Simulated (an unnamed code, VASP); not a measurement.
BeTe in VASP and in the unnamed code

INCAR

```
  PREC = Accurate
  ENCUT = 600
  EDIFF = 1E-6
  ISMEAR = 0
  SIGMA = 0.01
  LREAL = F
  LASPH = T
  NELM = 120
  ALGO = Normal
  ISIF = 2
  LWAVE = F
  LCHARG = F
  GGA = PE
  NBANDS = 11
  GGA_COMPAT = F
```

KPOINTS

```
regular mesh
0
Gamma
  4 4 4
```

POSCAR

```
BeTe
1.0
    0.0000000000      2.7700000000      2.7700000000
    2.7700000000      0.0000000000      2.7700000000
    2.7700000000      2.7700000000      0.0000000000
Be Te
1 1
Direct
    0.0000000000      0.0000000000      0.0450000000
    0.2500000000      0.2500000000      0.2500000000
```

Input for the unnamed code:

```yaml
crystal:
  lattice:
    - [0.0, 2.77, 2.77]
    - [2.77, 0.0, 2.77]
    - [2.77, 2.77, 0.0]
  atoms:
    - { symbol: Be, position: [0.0, 0.0, 0.045] }
    - { symbol: Te, position: [0.25, 0.25, 0.25] }
kpoints:
  mp_grid:
    grid: [4, 4, 4]
hamiltonian:
  xc: pbe
  pseudopotentials:
    kind: paw
scf:
  convergence:
    dr2_threshold: 1.0e-08
  occupations:
    method: fixed
output:
  forces: true
```

Alike in both runs: task single point; functional PBE; k mesh 4 × 4 × 4; no spin polarisation.

```csv
,VASP,unnamed code
version,VASP 6.6.1,unnamed code
potentials or method,"VASP PAW PBE potentials, release 64 (Be, Te)","plane waves, PAW"
plane-wave cutoff (eV),600,420
occupations,"gaussian, width 0.01 eV",fixed
valence electrons in the cell,8,18
```

|  | VASP | unnamed code | unnamed code less VASP |
| --- | --- | --- | --- |
| rms of the force components (eV/Å) | 0.830 | 0.820 | -0.0097 |

Atom by atom the forces differ by 0.010 eV/Å (rms over components). VASP's potentials hold 8 valence electrons a cell and the unnamed code's 18, so a difference there can come from the potentials and not from the codes.

The k mesh is coarse, so the values compare programs but aren't converged. Neither program's run includes spin-orbit coupling.
